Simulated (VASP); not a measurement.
# W (Im-3m) in VASP: settings compared, part 3 of 3

VASP 6.6.1. The steps go on from the part before.

### 4 Single point, PBE (volume scaled by 1.04)

INCAR reads:

```
PREC = Accurate
ENCUT = 520
EDIFF = 1E-6
ISMEAR = -1
SIGMA = 0.08
LREAL = False
LASPH = True
NELM = 80
ALGO = Normal
ISIF = 2
LWAVE = False
LCHARG = False
GGA = PE
NBANDS = 13
```

KPOINTS reads:

```
Automatic mesh
0
Gamma
  14 14 14
```

POSCAR reads:

```
W
1.0
   -1.6132245933      1.6132245933      1.6132245933
    1.6132245933     -1.6132245933      1.6132245933
    1.6132245933      1.6132245933     -1.6132245933
W
1
Direct
    0.0000000000      0.0000000000      0.0000000000
```

Potentials or basis: VASP PAW PBE potentials, release 64 (W_sv).

Run with:

```
cat potpaw_PBE.64/W_sv/POTCAR > POTCAR
mpirun -np 1 vasp_std > vasp.out
```

OUTCAR:

```text
PREC = Accurate
   ENCUT = 520
   EDIFF = 1E-6
   ISMEAR = -1
   LREAL = False
   LASPH = True
   NELM = 80
   ISIF = 2
   GGA = PE

 ion  position               nearest neighbor table
   1  0.000  0.000  0.000-

  LATTYP: Found a body centered cubic cell.
 ALAT       =     3.2264491866

  Lattice vectors:

 A1 = (  -1.6132245933,   1.6132245933,   1.6132245933)
 A2 = (   1.6132245933,  -1.6132245933,   1.6132245933)
 A3 = (   1.6132245933,   1.6132245933,  -1.6132245933)

Analysis of symmetry for initial positions (statically):
=====================================================================
 Subroutine PRICEL returns:
 Original cell was already a primitive cell.

 Routine SETGRP: Setting up the symmetry group for a
 body centered cubic supercell.

 Subroutine GETGRP returns: Found 48 space group operations
 (whereof 48 operations were pure point group operations)
 out of a pool of 48 trial point group operations.

The static configuration has the point symmetry O_h .

Analysis of symmetry for dynamics (positions and initial velocities):
[... 157 lines left out ...]
 E-fermi :  10.6743     XC(G=0): -13.3183

 val. band max:       10.6425763844   @ k =   0.5000   0.5000   0.2143
 cond. band min:      10.7017027884   @ k =  -0.4286   0.5000   0.2857
 fundamental gap:      0.0591264040
 Fermi energy:        10.6743326188

 k-point     1 :       0.0000    0.0000    0.0000
  band No.  band energies     occupation
      1     -63.6487      2.00000
      2     -27.2867      2.00000
      3     -27.2867      2.00000
      4     -27.2867      2.00000
      5       1.3120      2.00000
      6       9.4832      2.00000
      7       9.4832      2.00000
      8       9.4832      2.00000
      9      12.7455      0.00000
     10      12.7455      0.00000
     11      25.0091      0.00000
     12      25.0091      0.00000
     13      25.0091      0.00000
[... 354 lines left out ...]
  band No.  band energies     occupation
      1     -63.5330      2.00000
      2     -28.1019      2.00000
      3     -27.9401      2.00000
      4     -27.4198      2.00000
      5       6.4527      2.00000
      6       7.7880      2.00000
      7       8.4181      2.00000
      8      12.9317      0.00000
      9      13.4724      0.00000
     10      18.3455      0.00000
     11      20.1405      0.00000
     12      22.1337      0.00000
     13      27.0712      0.00000

 [... further k-points ...]
[... 5 lines left out ...]
  --------------------------------------------------------------------------------------
  -------------------------------------------------------------------------------------
  Total       -1.1088676     -1.1088676     -1.1088676     -0.0000000     -0.0000000      0.0000000
  in kB     -105.7902875   -105.7902875   -105.7902875     -0.0000000     -0.0000000      0.0000000
  external PRESSURE =    -105.7902875 kB  Pullay stress =       0.0000000 kB

 VOLUME and BASIS-vectors are now :
 -----------------------------------------------------------------------------
  energy-cutoff  :      520.00
  volume of cell :       16.79
      direct lattice vectors                 reciprocal lattice vectors
    -1.613224593  1.613224593  1.613224593     0.000000000  0.309938245  0.309938245
     1.613224593 -1.613224593  1.613224593     0.309938245  0.000000000  0.309938245
     1.613224593  1.613224593 -1.613224593     0.309938245  0.309938245  0.000000000

 POSITION                                       TOTAL-FORCE (eV/Angst)
 -----------------------------------------------------------------------------------
      0.00000      0.00000      0.00000         0.000000      0.000000      0.000000
 -----------------------------------------------------------------------------------
    total drift:                                0.000000      0.000000     -0.000000

  FREE ENERGIE OF THE ION-ELECTRON SYSTEM (eV)
  ---------------------------------------------------
  free  energy   TOTEN  =       -12.9334185016 eV

  energy  without entropy=      -12.9215155081  energy(sigma->0) =      -12.92746700
```

OSZICAR:

```text
N       E                     dE             d eps       ncg     rms          rms(c)
DAV:   1     0.833108407892E+02    0.83311E+02   -0.75220E+03  2704   0.120E+03
DAV:   2    -0.120345852897E+02   -0.95345E+02   -0.91752E+02  3109   0.311E+02
DAV:   3    -0.135959764142E+02   -0.15614E+01   -0.15564E+01  2954   0.390E+01
DAV:   4    -0.136027789080E+02   -0.68025E-02   -0.68024E-02  2999   0.282E+00
DAV:   5    -0.136028400386E+02   -0.61131E-04   -0.61131E-04  2954   0.254E-01    0.188E+01
DAV:   6    -0.130706322957E+02    0.53221E+00   -0.46901E-01  2779   0.899E+00    0.711E+00
DAV:   7    -0.129376481275E+02    0.13298E+00   -0.23095E-01  2959   0.598E+00    0.783E-01
DAV:   8    -0.129334278577E+02    0.42203E-02   -0.44877E-03  2769   0.823E-01    0.890E-02
DAV:   9    -0.129334231330E+02    0.47247E-05   -0.10016E-04  3037   0.120E-01    0.480E-02
DAV:  10    -0.129334176710E+02    0.54620E-05   -0.12031E-05  2869   0.471E-02    0.109E-02
DAV:  11    -0.129334185016E+02   -0.83062E-06   -0.26247E-07  1827   0.580E-03
   1 F= -.12933419E+02 E0= -.12927467E+02  d E =-.119030E-01
```

stdout:

```text
POSCAR found type information on POSCAR W
 POSCAR found :  1 types and       1 ions
 scaLAPACK will be used
 LDA part: xc-table for (Slater+PW92), standard interpolation
 POSCAR, INCAR and KPOINTS ok, starting setup
 FFT: planning ... GRIDC
 FFT: planning ... GRID_SOFT
 FFT: planning ... GRID
 WAVECAR not read
 entering main loop
```

Wall time 10 s (1 thread of Intel Xeon Platinum 8488C (Sapphire Rapids), shared host); peak memory 0.15 GiB.

What came out:

```
Free energy            : -12.9334 eV
Pressure               : -10.6 GPa
Band gap on the k mesh : zero (band 7 reaches 15.38 eV, above the bottom of band 8 at 9.48 eV)
```

Caveat: the cell differs from its parent crystal (volume scaled by 1.04); spin-orbit coupling is left out, which moves the levels of the heavy elements.

### 5 Single point, PBE

INCAR reads:

```
SYSTEM = W
PREC = Accurate
ENCUT = 520
EDIFF = 1E-7
ISMEAR = -1
SIGMA = 0.08
LREAL = .False.
LASPH = .True.
NELM = 80
ALGO = Normal
ISIF = 2
LWAVE = .False.
LCHARG = .False.
GGA = PE
NBANDS = 13
```

KPOINTS reads:

```
regular mesh
0
Gamma
  14 14 14
  0 0 0
```

POSCAR reads:

```
W
1.0
   -1.5922712528      1.5922712528      1.5922712528
    1.5922712528     -1.5922712528      1.5922712528
    1.5922712528      1.5922712528     -1.5922712528
W
1
Direct
    0.0000000000      0.0000000000      0.0000000000
```

Run with:

```
cat potpaw_PBE.64/W_sv/POTCAR > POTCAR
mpirun -np 1 vasp_std > vasp.out
```

It took 8.7 s on 1 thread of Intel Xeon 6975P-C (Granite Rapids), shared host; peak memory 0.15 GiB.

It converged, with:

```yaml
Free_energy: -12.9541 eV
Pressure: 0.5 GPa
Band_gap_on_the_k_mesh: zero (band 7 reaches 16.20 eV, above the bottom of band 8 at 9.97 eV)
```

Levels at points of the mesh, in eV from the Fermi level:
```
           k point  band 5  band 6  band 7  band 8  band 9  band 10
(0.00, 0.00, 0.00)   -9.60   -1.27   -1.27   -1.27    2.15     2.15
(0.50, 0.00, 0.00)   -6.22   -3.55    0.55    2.03    2.99     5.91
(0.50, 0.50, 0.50)   -5.75   -5.75    4.96    4.96    4.96     8.03
```

Caveat: spin-orbit coupling is left out, which moves the levels of the heavy elements.

### 6 Single point, RPBE

This run uses another cell than the first one, of 16.35 Å³/atom, 1.013 times its volume.

INCAR reads:

```
SYSTEM = W
ALGO = Normal
EDIFF = 1E-6
ENCUT = 520
GGA = RP
ISIF = 2
ISMEAR = -5
LASPH = .True.
LCHARG = .False.
LREAL = .False.
LWAVE = .False.
NBANDS = 13
NELM = 80
PREC = Accurate
SIGMA = 0.1
```

KPOINTS reads:

```
k-points
0
Gamma
  14 14 14
  0 0 0
```

POSCAR reads:

```
W
1.0
   -1.5990451614      1.5990451614      1.5990451614
    1.5990451614     -1.5990451614      1.5990451614
    1.5990451614      1.5990451614     -1.5990451614
W
1
Direct
    0.0000000000      0.0000000000      0.0000000000
```

Potentials or basis: VASP PAW PBE potentials, release 64 (W_sv).

Run with:

```
cat potpaw_PBE.64/W_sv/POTCAR > POTCAR
mpirun -np 1 vasp_std > vasp.out
```

It took 8.3 s on 1 thread of Intel Xeon 6975P-C (Granite Rapids), shared host; peak memory 0.16 GiB.

It converged, with:

| Quantity | Value |
| --- | --- |
| Free energy | -12.4013 eV |
| Pressure | 0.5 GPa |
| Band gap on the k mesh | zero (band 7 reaches 16.01 eV, above the bottom of band 8 at 9.90 eV) |

Levels at points of the mesh, in eV from the Fermi level:
```
           k point  band 3  band 4  band 5  band 6  band 7  band 8  band 9  band 10  band 11  band 12
(0.00, 0.00, 0.00)  -37.90  -37.90   -9.50   -1.21   -1.21   -1.21    2.17     2.17    14.38    14.38
(0.50, 0.00, 0.00)  -38.28  -37.91   -6.11   -3.46    0.51    2.04    2.99     5.83    10.56    11.35
(0.50, 0.50, 0.50)  -38.72  -38.72   -5.61   -5.61    4.90    4.90    4.90     7.95     7.95     7.95
```

Caveat: the PAW data sets were made with another functional, which shifts forces and pressure a little; spin-orbit coupling is left out, which moves the levels of the heavy elements; tetrahedron occupations give inexact forces and stress in metals.

### 7 Overview

| level | cell | smearing | gap on the mesh (eV) | pressure (GPa) |
| --- | --- | --- | --- | --- |
| PBE | a = 2.758 Å, angles 109.5°, 1 atom | fermi-dirac 0.08 eV | none | 0.5 |
| PBE | a = 2.776 Å, angles 109.5°, 1 atom | fermi-dirac 0.08 eV | none | -5.3 |
| PBE | a = 2.794 Å, angles 109.5°, 1 atom | fermi-dirac 0.08 eV | none | -10.6 |
| RPBE | a = 2.770 Å, angles 109.5°, 1 atom | tetrahedron | none | 0.5 |

Alike in all rows: task single point; potentials or basis VASP PAW PBE potentials, release 64 (W_sv); no spin polarisation; k mesh 14 × 14 × 14; cutoff (eV) 520.

Caveats: spin-orbit coupling is left out, which moves the levels of the heavy elements; the PAW data sets were made with another functional, which shifts forces and pressure a little (some runs); tetrahedron occupations give inexact forces and stress in metals (some runs).

Absolute energies hang on the potentials; compare differences alone.
